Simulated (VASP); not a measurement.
# Hf2S: relaxation of cell and atoms with PBE

The system is Hf2S.

```
Hf S
1.0
     4.17751    0.00000    0.00000
     0.00000    4.17751    0.00000
     0.00000    0.00000    6.37405
Hf S
4 2
Direct
  0.00000 0.00000 0.00000
  0.50000 0.50000 0.00000
  0.00000 0.50000 0.27000
  0.50000 0.00000 0.73000
  0.00000 0.50000 0.70000
  0.50000 0.00000 0.30000
```

- Program: VASP 6.6.1
- Task: relaxation of cell and atoms
- Functional: PBE
- Potentials or basis: VASP PAW PBE potentials, release 64 (Hf_pv, S)
- Cutoff: 600 eV
- k mesh: 4 × 4 × 4
- Occupations: gaussian, width 0.1 eV
- Spin: no spin polarisation
- Dipole correction: no
- Further INCAR settings: ALGO = Normal; EDIFF = 1e-06; IBRION = 2; EDIFFG = -0.04; NSW = 90; ISIF = 3

| Quantity | Value |
| --- | --- |
| Relaxed volume | 17.93 Å³/atom |
| Relaxed cell | a = 3.841 Å, b = 3.841 Å, c = 7.293 Å, α = 90.00°, β = 90.00°, γ = 90.00° |
| Space group after relaxing (to 0.05 Å) | P4/nmm (No. 129) |
| Energy gained by relaxing | 862.5 meV/atom |
| Ionic steps | 15 |
| Pressure after relaxing | 0.0 GPa |
| Largest force after relaxing | 0.032 eV/Å |
| Band gap on the k mesh | zero (band 26 reaches 7.98 eV, above the bottom of band 27 at 6.63 eV) |

Forces in eV/Å, atoms in the order of the input:
```
Hf   0.000  0.000  0.000
Hf   0.000  0.000  0.000
Hf   0.000  0.000  0.032
Hf   0.000  0.000 -0.032
S    0.000  0.000  0.022
S    0.000  0.000 -0.022
```

Stress tensor (GPa, compression positive):
```
 0.03  0.00  0.00
 0.00  0.03  0.00
 0.00  0.00 -0.17
```

The path:
```
step  energy change (eV)  largest force (eV/Å)  pressure (GPa)  volume (Å³)
   1              0.0000                6.8681           16.43       111.24
   2             -2.3333                0.7243          -14.88       144.32
   3             -2.8715                2.0162           -8.74       133.48
   4             -2.8777                2.1979           -7.86       132.28
   5             -4.1415                1.6078           -5.39       119.78
   6             -4.7774                1.5575            3.18       107.01
   7             -5.0786                0.7019            1.17       106.57
   8             -5.0803                0.7685            1.15       106.62
   9             -5.1415                0.4331           -1.26       108.82
  10             -5.1465                0.3006           -2.15       109.77
  11             -5.1673                0.1057            0.62       107.19
  12             -5.1707                0.0726           -0.16       107.87
  13             -5.1736                0.0727            0.00       107.59
  14             -5.1741                0.0751            0.14       107.41
  15             -5.1748                0.0322           -0.04       107.60
```

Final structure:
```xyz
6
Lattice="3.8412 0.0000 0.0000 0.0000 3.8412 0.0000 0.0000 0.0000 7.2927" Properties=species:S:1:pos:R:3 pbc="T T T"
Hf    3.8412    0.0000    0.0000
Hf    1.9206    1.9206    0.0000
Hf    3.8412    1.9206    2.6485
Hf    1.9206    0.0000    4.6442
S     0.0000    1.9206    5.3158
S     1.9206    0.0000    1.9769
```

Levels at points of the mesh, in eV from the Fermi level:
```
           k point  band 24  band 25  band 26  band 27  band 28  band 29
(0.00, 0.00, 0.00)    -1.89    -0.84    -0.61     0.07     0.07     1.27
(0.50, 0.00, 0.00)    -1.16     0.25     0.25     1.29     1.29     1.29
(0.50, 0.50, 0.00)    -1.64    -0.75    -0.75     1.56     1.56     2.83
(0.00, 0.00, 0.50)    -1.85    -1.56    -0.66    -0.66    -0.57    -0.03
(0.50, 0.00, 0.50)    -0.28    -0.14    -0.14     0.72     0.72     1.52
(0.50, 0.50, 0.50)    -1.68    -1.29    -1.29     1.66     1.66     2.96
```

Wall time 11 min on 1 thread of Intel Xeon 6975P-C, on a shared host, peak memory 0.29 GiB.

Caveat: the k points lie up to 0.41 Å⁻¹ apart in the final cell; spin-orbit coupling is left out, which moves the levels of the heavy elements.
